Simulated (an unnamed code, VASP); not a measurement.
**One calculation of MgSe, two programs**

```xyz
2
Lattice="0.0000 2.7632 2.7632 2.7632 0.0000 2.7632 2.7632 2.7632 0.0000" Properties=species:S:1:pos:R:3 pbc="T T T"
Mg    0.0000    0.0000    0.0000
Se    2.7632    2.7632    2.7632
```

Alike in both runs: functional PBE; k mesh 4 × 4 × 4; occupations gaussian, width 0.15 eV; no spin polarisation.

The unnamed code relaxed the structure, and its values are those at the end. VASP's run is a single point on that final structure, the one shown.

|  | VASP | unnamed code |
| --- | --- | --- |
| version | VASP 6.6.1 | unnamed code |
| potentials or method | VASP PAW PBE potentials, release 64 (Mg, Se), cutoff 600 eV | scalar-relativistic, plane waves, PAW |
| valence electrons in the cell | 8 | 26 |

|  | VASP | unnamed code | unnamed code less VASP |
| --- | --- | --- | --- |
| gap on the k mesh at the Fermi level (eV) | 1.70 | 1.72 | +0.024 |
| least direct gap on the mesh (eV) | 2.31 | 2.32 | +0.012 |
| pressure (GPa) | -0.3 | -0.2 | +0.12 |

With one functional, cell and mesh, what is left measures potentials, basis and numerics. VASP's potentials hold 8 valence electrons a cell and the unnamed code's 26, so a difference there can come from the potentials and not from the codes.

The k mesh is coarse, so the values compare programs but aren't converged.

How long it took:

|  | unnamed code | VASP |
| --- | --- | --- |
| wall time | 1.4 s | not given |
| run on | 1 thread | 1 core |
| processor | AMD EPYC 9R45 (Zen 5) | Intel Xeon Platinum 8559C (Emerald Rapids) |
| launch command | `dft run input.yaml --threads 1 --pin off --max-ram 2560MiB --backend cpu --events-out ev --progress --plain --runs-dir out` | `mpirun -np 1 vasp_std > vasp.out` |

Each run was timed once on a shared host, so it is rough. The unnamed code's time covers its whole relaxation, of 4 steps. The unnamed code was a development build. These times show the scale of the cost.
